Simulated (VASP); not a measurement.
Input of a VASP 6.6.1 run:

The input INCAR:

```
SYSTEM = Si16C16N
  PREC = Accurate
  ENCUT = 520
  EDIFF = 1E-6
  ISMEAR = -1
  SIGMA = 0.01
  LREAL = Auto
  LASPH = .TRUE.
  NELM = 120
  ALGO = Normal
  ISIF = 2
  LWAVE = .FALSE.
  LCHARG = .FALSE.
  GGA = CA
  NELECT = 134.0
  NBANDS = 88
  GGA_COMPAT = .FALSE.
```

Contents of KPOINTS:

```
Automatic mesh
0
Gamma
  1 1 1
  0.25 0.25 0.25
```

File POSCAR:

```
Si16C16N
1.0
    6.1879230300      0.0000000600      0.0000000000
   -3.0939615600      5.3588985100      0.0000000000
    0.0000000000      0.0000000000     10.1287833600
Si C N
16 16 1
Direct
    0.3362708700      0.1737010600      0.9379497400
    0.1717052600      0.3429029600      0.4345053500
    0.0081339000      0.0045218100      0.6849201700
    0.0060281800      0.0117870300      0.1890792400
    0.3565049500      0.6861490000      0.9352847800
    0.1707364900      0.8422114200      0.4346818200
    0.0124774300      0.5056525400      0.6770030800
    0.0035871300      0.5097901600      0.1818045100
    0.8292456300      0.1630433400      0.9338656600
    0.6731579500      0.3433999500      0.4344761400
    0.5085782200      0.0068117700      0.6841263500
    0.5006466900      0.0123389000      0.1874896600
    0.8382573600      0.6719631500      0.9291141800
    0.6715646600      0.8427602800      0.4351351200
    0.5105849600      0.5061269500      0.6847606300
    0.5012677700      0.5055781700      0.1887531200
    0.3424700500      0.1717430800      0.7482831500
    0.1688555500      0.3457509000      0.2504813000
    0.0065264100      0.0092627300      0.4980297100
    0.0196141300      0.0194132600      0.0085725100
    0.3379115900      0.6688292600      0.7422580600
    0.1674407000      0.8420650900      0.2503262200
    0.0068877100      0.5084413900      0.4937994600
    0.0063705400      0.5091026900     -0.0034342000
    0.8485661400      0.1800419000      0.7410133100
    0.6718305800      0.3449426800      0.2505464700
    0.5054627600      0.0091759100      0.4975263800
    0.4936538000      0.0191141200      0.0074482000
    0.8502993900      0.6641361300      0.7390776700
    0.6682843800      0.8438783500      0.2487940800
    0.5060629900      0.5077009600      0.4978638900
    0.4886973300      0.4880959900      0.0088103000
   -0.3156267600     -0.1612293900      0.8898620500
```

Potentials or basis: VASP PAW LDA potentials, release 64 (Si, C, N).

Run with:

```bash
$ cat potpaw_LDA.64/Si/POTCAR potpaw_LDA.64/C/POTCAR potpaw_LDA.64/N/POTCAR > POTCAR
$ mpirun -np 1 vasp_std > vasp.out
```

(1) Estimate the largest force.

Answers

(1) 0.452 eV/Å.

Caveat: the k points lie up to 0.59 Å⁻¹ apart; the cell carries a net charge on a neutralising background, which shifts energy and pressure.

Timing: the LDA single point behind this (33 atoms in its input) needed 7.4 min of wall time on one MPI rank of Intel Xeon 8481C. The host was shared with other jobs.
